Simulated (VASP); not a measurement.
# Sb (Fm-3m) in VASP: further runs

Sb is run at these levels: PBE; tasks: relaxation of cell and atoms, single point.

Program: VASP 6.6.1. These are calculated values, not measurements. Logs are shortened: lines on timing, memory, paths and dates and some standing lists are left out, and cuts for length are marked.

### Step 1. The cell of the first run

The structure is cubic, space group Fm-3m (No. 225). Conventional cell: a = 4.820 Å, b = 4.820 Å, c = 4.820 Å, α = 90.00°, β = 90.00°, γ = 90.00°. Sb (site symmetry m-3m) has 12 Sb at 3.41 Å within 4.5 Å.

This isn't the form of Sb at room conditions, which is rhombohedral.

### Step 2. Relaxation of cell and atoms, PBE

INCAR reads:

```
SYSTEM = Sb
ALGO     = Normal         ! electronic algorithm
EDIFF    = 1E-7           ! SCF threshold, eV
EDIFFG   = -0.005         ! ionic threshold
ENCUT    = 500            ! plane-wave cutoff, eV
GGA      = PE             ! functional
GGA_COMPAT= .FALSE.      
IBRION   = 2              ! ionic algorithm
ISIF     = 3              ! what is computed and relaxed
ISMEAR   = -1             ! smearing method
LASPH    = .TRUE.         ! aspherical terms in the spheres
LCHARG   = .FALSE.        ! write CHGCAR
LREAL    = .FALSE.        ! projectors in reciprocal space
LWAVE    = .FALSE.        ! write WAVECAR
NELM     = 120            ! most SCF steps
NELMIN   = 4            
NSW      = 60             ! ionic steps
PREC     = Accurate       ! precision mode
SIGMA    = 0.08           ! smearing width, eV
```

KPOINTS reads:

```
k-points
0
G
  14 14 14
  0 0 0
```

POSCAR reads:

```
Sb
1.0
    0.0000000000      2.4101422642      2.4101422642
    2.4101422642      0.0000000000      2.4101422642
    2.4101422642      2.4101422642      0.0000000000
Sb
1
Direct
    0.0000000000      0.0000000000      0.0000000000
```

Potentials or basis: VASP PAW PBE potentials, release 64 (Sb).

Command:

```
$ cat potpaw_PBE.64/Sb/POTCAR > POTCAR
$ mpirun -np 1 vasp_std > vasp.out
```

OUTCAR:

```text
SYSTEM = Sb
   EDIFF = 1E-7
   EDIFFG = -0.005
   ENCUT = 500
   GGA = PE
   IBRION = 2
   ISIF = 3
   ISMEAR = -1
   LASPH = .TRUE.
   LREAL = .FALSE.
   NELM = 120
   NELMIN = 4
   NSW = 60
   PREC = Accurate

 ion  position               nearest neighbor table
   1  0.000  0.000  0.000-

  LATTYP: Found a face centered cubic cell.
 ALAT       =     4.8202845284

  Lattice vectors:

 A1 = (   0.0000000000,   2.4101422642,   2.4101422642)
 A2 = (   2.4101422642,   0.0000000000,   2.4101422642)
 A3 = (   2.4101422642,   2.4101422642,   0.0000000000)

Analysis of symmetry for initial positions (statically):
=====================================================================
 Subroutine PRICEL returns:
 Original cell was already a primitive cell.

 Routine SETGRP: Setting up the symmetry group for a
 face centered cubic supercell.

 Subroutine GETGRP returns: Found 48 space group operations
 (whereof 48 operations were pure point group operations)
 out of a pool of 48 trial point group operations.

The static configuration has the point symmetry O_h .

Analysis of symmetry for dynamics (positions and initial velocities):
=====================================================================
 Subroutine PRICEL returns:
 Original cell was already a primitive cell.

 Routine SETGRP: Setting up the symmetry group for a
 face centered cubic supercell.

 Subroutine GETGRP returns: Found 48 space group operations
 (whereof 48 operations were pure point group operations)
 out of a pool of 48 trial point group operations.

The dynamic configuration has the point symmetry O_h .

 Subroutine INISYM returns: Found 48 space group operations
 (whereof 48 operations are pure point group operations),
 and found     1 'primitive' translations

----------------------------------------------------------------------------------------

                                     Primitive cell

  volume of cell :      28.0000

  direct lattice vectors                    reciprocal lattice vectors
     0.000000000  2.410142264  2.410142264    -0.207456633  0.207456633  0.207456633
     2.410142264  0.000000000  2.410142264     0.207456633 -0.207456633  0.207456633
     2.410142264  2.410142264  0.000000000     0.207456633  0.207456633 -0.207456633

  length of vectors
     3.408455877  3.408455877  3.408455877     0.359325429  0.359325429  0.359325429

  position of ions in fractional coordinates (direct lattice)
     0.000000000  0.000000000  0.000000000

  ion indices of the primitive-cell ions
   primitive index   ion index
                 1           1

----------------------------------------------------------------------------------------

 KPOINTS: k-points

Automatic generation of k-mesh.
 Grid dimensions read from file:
 generate k-points for:   14   14   14

 Generating k-lattice:

  Cartesian coordinates                     Fractional coordinates (reciprocal lattice)
    -0.014818331  0.014818331  0.014818331     0.071428571  0.000000000  0.000000000
     0.014818331 -0.014818331  0.014818331     0.000000000  0.071428571  0.000000000
     0.014818331  0.014818331 -0.014818331     0.000000000  0.000000000  0.071428571

  Length of vectors
     0.025666102  0.025666102  0.025666102

  Shift w.r.t. Gamma in fractional coordinates (k-lattice)
     0.000000000  0.000000000  0.000000000

 Subroutine IBZKPT returns following result:
 ===========================================

 Found    104 irreducible k-points:

 Following reciprocal coordinates:
            Coordinates               Weight
  0.000000  0.000000  0.000000      1.000000
  0.071429  0.000000  0.000000      8.000000
  0.142857  0.000000  0.000000      8.000000
  0.214286  0.000000  0.000000      8.000000
  0.285714  0.000000  0.000000      8.000000
  0.357143  0.000000  0.000000      8.000000
[... 16 lines left out ...]
  0.214286  0.142857  0.000000     24.000000
  0.285714  0.142857  0.000000     24.000000
 [... further k-points ...]
   k-points           NKPTS =    104   k-points in BZ     NKDIM =    104   number of bands    NBANDS=      6
   number of dos      NEDOS =    301   number of ions     NIONS =      1
   total plane-waves  NPLWV =  21952
   dimension x,y,z NGX =    28 NGY =   28 NGZ =   28
   dimension x,y,z NGXF=    56 NGYF=   56 NGZF=   56
   ions per type =               1
   NGX,Y,Z   is equivalent  to a cutoff of  13.66, 13.66, 13.66 a.u.
   NGXF,Y,Z  is equivalent  to a cutoff of  27.31, 27.31, 27.31 a.u.
 SYSTEM =  Sb
   PREC   = accura    normal or accurate (medium, high low for compatibility)
   ISTART =      0    job   : 0-new  1-cont  2-samecut
   ICHARG =      2    charge: 1-file 2-atom 10-const
   ISPIN  =      1    spin polarized calculation?
   LNONCOLLINEAR =      F non collinear calculations
   LSORBIT =      F    spin-orbit coupling
   LASPH  =      T    aspherical Exc in radial PAW
   ENCUT  =  500.0 eV  36.75 Ry    6.06 a.u.   6.21  6.21  6.21*2*pi/ulx,y,z
   NELM   =    120;   NELMIN=  4; NELMDL= -5     # of ELM steps
   EDIFF  = 0.1E-06   stopping-criterion for ELM
   LREAL  =      F    real-space projection
   EDIFFG = -.5E-02   stopping-criterion for IOM
   NSW    =     60    number of steps for IOM
   IBRION =      2    ionic relax: 0-MD 1-quasi-New 2-CG
   NFREE  =      1    steps in history (QN), initial steepest desc. (CG)
   ISIF   =      3    stress and relaxation
   ISYM   =      2    0-nonsym 1-usesym 2-fastsym
   POTIM  = 0.5000    time-step for ionic-motion
   TEBEG  =    0.0;   TEEND  =   0.0 temperature during run
   PSTRESS=    0.0 pullay stress
   NELECT =       5.0000    total number of electrons
   NUPDOWN=      -1.0000    fix difference up-down
   EMIN   =  10.00;   EMAX   =-10.00  energy-range for DOS
   EFERMI =   0.00;   METHOD = LEGACY
   ISMEAR =    -1;   SIGMA  =   0.08  broadening in eV -4-tet -1-fermi 0-gaus
   EFERMI_NEDOS =   21; number of points for ismear=-14 and -15
   IALGO  =     38    algorithm
   IMIX   =      4    mixing-type and parameters
     AMIX     =   0.40;   BMIX     =  1.00
     AMIX_MAG =   1.60;   BMIX_MAG =  1.00
  volume/ion in A,a.u.               =      28.00       188.95
  Fermi-wavevector in a.u.,A,eV,Ry     =   0.921889  1.742118 11.563320  0.849880
  Thomas-Fermi vector in A             =   2.047356
   LORBIT       =      0    0 simple, 1 ext, 2 COOP (PROOUT), +10 PAW based schemes
   GGA     = PE    functional components
   LHFCALC =     F    Hartree Fock is set to
   AEXX    =    0.0000 exact exchange contribution
   IVDW    =     0    specifies the selected vdW correction
   LEPSILON=     F    determine dielectric tensor
   LRPA    =     F    only Hartree local field effects (RPA)
 conjugate gradient relaxation of ions
 non-spin polarized calculation
  energy-cutoff  :      500.00
  volume of cell :       28.00
 maximum number of plane-waves:       725
 NGX is ok and might be reduce to    28

--------------------------------------- Ionic step        1  -------------------------------------------

 number of electron       5.0000000 magnetization

 Free energy of the ion-electron system (eV)
  ---------------------------------------------------
  ext. energy  EPLUGINS =         0.00000000
  ---------------------------------------------------
  free energy    TOTEN  =        -3.82182986 eV

  energy without entropy =       -3.80211322  energy(sigma->0) =       -3.81197154

------------------------ aborting loop because EDIFF is reached ----------------------------------------

  FORCE on cell =-STRESS in cart. coord.  units (eV):
  Direction    XX          YY          ZZ          XY          YZ          ZX
  --------------------------------------------------------------------------------------
  -------------------------------------------------------------------------------------
  Total       -0.2126661     -0.2126661     -0.2126661     -0.0000000     -0.0000000     -0.0000000
  in kB      -12.1688880    -12.1688880    -12.1688880     -0.0000000     -0.0000000     -0.0000000
  external PRESSURE =     -12.1688880 kB  Pullay stress =       0.0000000 kB
[... 55 lines left out ...]
  energy  without entropy=       -3.8047460321  energy(sigma->0) =       -3.81422288

--------------------------------------- Ionic step        3  -------------------------------------------

 number of electron       5.0000000 magnetization

 Free energy of the ion-electron system (eV)
  ---------------------------------------------------
  ext. energy  EPLUGINS =         0.00000000
  ---------------------------------------------------
  free energy    TOTEN  =        -3.82414870 eV

  energy without entropy =       -3.80498394  energy(sigma->0) =       -3.81456632

 E-fermi :   8.3481     XC(G=0): -10.1576

 val. band max:        8.2953880127   @ k =  -0.3571   0.3571   0.1429
 cond. band min:       8.3506028752   @ k =  -0.3571   0.2143   0.0714
 fundamental gap:      0.0552148625
 Fermi energy:         8.3480989931

 k-point     1 :       0.0000    0.0000    0.0000
  band No.  band energies     occupation
      1      -4.4920      2.00000
      2      13.4894      0.00000
      3      13.4894      0.00000
      4      13.4894      0.00000
      5      18.1940      0.00000
      6      18.1940      0.00000

 k-point     2 :       0.0714    0.0000    0.0000
  band No.  band energies     occupation
      1      -4.3927      2.00000
      2      12.5532      0.00000
      3      13.3599      0.00000
      4      13.3599      0.00000
      5      17.4086      0.00000
      6      18.4082      0.00000
[... 190 lines left out ...]
 k-point    24 :       0.2857    0.1429    0.0000
  band No.  band energies     occupation
      1      -3.0546      2.00000
      2       8.0041      1.97323
      3      11.0445      0.00000
      4      11.3313      0.00000
      5      15.5498      0.00000
      6      17.0976      0.00000

 [... further k-points ...]

------------------------ aborting loop because EDIFF is reached ----------------------------------------

  FORCE on cell =-STRESS in cart. coord.  units (eV):
  Direction    XX          YY          ZZ          XY          YZ          ZX
  --------------------------------------------------------------------------------------
  -------------------------------------------------------------------------------------
  Total        0.0008224      0.0008224      0.0008224      0.0000000     -0.0000000      0.0000000
  in kB        0.0480831      0.0480831      0.0480831      0.0000000     -0.0000000      0.0000000
  external PRESSURE =       0.0480831 kB  Pullay stress =       0.0000000 kB
[... 16 lines left out ...]
  FREE ENERGIE OF THE ION-ELECTRON SYSTEM (eV)
  ---------------------------------------------------
  free  energy   TOTEN  =        -3.8241487001 eV

  energy  without entropy=       -3.8049839391  energy(sigma->0) =       -3.81456632

 reached required accuracy - stopping structural energy minimisation
```

It took 30 s on 1 thread of Intel Xeon (Emerald Rapids), shared host; peak memory 0.17 GiB.

Results:

```
Free energy                           : -3.8241 eV
Relaxed volume                        : 27.40 Å³/atom
Relaxed cell                          : a = 3.384 Å, b = 3.384 Å, c = 3.384 Å, α = 60.00°, β = 60.00°, γ = 60.00°
Space group after relaxing (to 0.1 Å) : Fm-3m (No. 225)
Energy gained by relaxing             : 2.3 meV/atom
Ionic steps                           : 3
Pressure after relaxing               : 0.0 GPa
Band gap on the k mesh                : zero (an odd number of electrons rules out a gap without spin polarisation)
```

The path:
| step | energy change (eV) | largest force (eV/Å) | pressure (GPa) | volume (Å³) |
| --- | --- | --- | --- | --- |
| 1 | 0.0000 | 0.0000 | -1.22 | 28.00 |
| 2 | -0.0019 | 0.0000 | 0.57 | 27.15 |
| 3 | -0.0023 | 0.0000 | 0.00 | 27.40 |

Final structure:
```yaml
crystal:
  lattice:
    - [0.00000, 2.39287, 2.39287]
    - [2.39287, 0.00000, 2.39287]
    - [2.39287, 2.39287, 0.00000]
  atoms:
    - { symbol: Sb, position: [0.00000, 0.00000, 0.00000] }
```

Caveat: spin-orbit coupling is left out, which moves the levels of the heavy elements; an odd number of electrons without spin polarisation forces a metal; a magnetic or distorted state may lie lower.

### Step 3. Single point, PBE

This run uses another cell than the first one, of 27.47 Å³/atom.

INCAR reads:

```
SYSTEM = Sb
ALGO = Normal
EDIFF = 1E-6
ENCUT = 500
GGA = PE
GGA_COMPAT = .False.
ISIF = 2
ISMEAR = -1
LASPH = .True.
LCHARG = .False.
LREAL = .False.
LWAVE = .False.
NBANDS = 8
NELM = 120
PREC = Accurate
SIGMA = 0.08
```

KPOINTS reads:

```
k-points
0
Gamma
  14 14 14
  0 0 0
```

POSCAR reads:

```
Sb
1.0
    0.0000000000      2.3949017221      2.3949017221
    2.3949017221      0.0000000000      2.3949017221
    2.3949017221      2.3949017221      0.0000000000
Sb
1
Direct
    0.0000000000      0.0000000000      0.0000000000
```

Potentials or basis: VASP PAW PBE potentials, release 64 (Sb).

Command:

```
$ cat potpaw_PBE.64/Sb/POTCAR > POTCAR
$ mpirun -np 1 vasp_std > vasp.out
```

Wall time 12 s (1 thread of Intel Xeon 8481C, shared host); peak memory 0.17 GiB.

It converged, with:

```
Free energy            : -3.8241 eV
Pressure               : -0.1 GPa
Band gap on the k mesh : zero (an odd number of electrons rules out a gap without spin polarisation)
```

Levels at points of the mesh, in eV from the Fermi level:
```tsv
k point	band 1	band 2	band 3	band 4	band 5
(0.00, 0.00, 0.00)	-12.82	5.12	5.12	5.12	9.84
(0.50, 0.00, 0.00)	-9.18	-5.74	3.48	3.48	8.00
(0.50, 0.50, 0.00)	-7.61	-4.86	0.32	0.32	4.08
```

Caveat: spin-orbit coupling is left out, which moves the levels of the heavy elements; an odd number of electrons without spin polarisation forces a metal; a magnetic or distorted state may lie lower.

The gap in the log of VASP goes by the Fermi energy; the results here count the filled bands.